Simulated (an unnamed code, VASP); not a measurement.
**Ba in VASP and in the unnamed code**

```
CELL_PARAMETERS angstrom
-2.37894 2.37894 2.37894
2.37894 -2.37894 2.37894
2.37894 2.37894 -2.37894
ATOMIC_POSITIONS crystal
Ba 0.00000 0.00000 0.00000
```

Alike in both runs: task single point; functional LDA; k mesh 5 × 5 × 5; occupations fermi-dirac, width 0.1 eV; no spin polarisation.

```csv
,VASP,unnamed code
version,VASP 6.6.1,unnamed code
potentials or method,"VASP PAW LDA potentials, release 64 (Ba_sv), cutoff 520 eV","plane waves (420 eV) with PAW, scalar-relativistic"
valence electrons in the cell,10,10
```

|  | VASP | unnamed code | unnamed code less VASP |
| --- | --- | --- | --- |
| pressure (GPa) | -0.1 | -0.2 | -0.09 |

LDA's correlation is that of Perdew and Zunger in VASP and of Perdew and Wang (1992) in the unnamed code.

The k mesh is coarse, so the values compare programs but aren't converged. Neither program's run includes spin-orbit coupling.

Run times:

|  | VASP | unnamed code |
| --- | --- | --- |
| wall time | not given | 0.41 s |
| run on | 1 core | 2 threads |
| processor | Intel Xeon 8259CL | Arm Neoverse V1 |
| launch command | `mpirun -np 1 vasp_std > vasp.out` | `dft run input.yaml --threads 2 --pin off --max-ram 5120MiB --backend cpu --events-out ev --progress --plain --runs-dir out` |

Each time is that of a single run on a shared host, so it is rough. A run may also have computed things that aren't shown. The unnamed code was a development build.
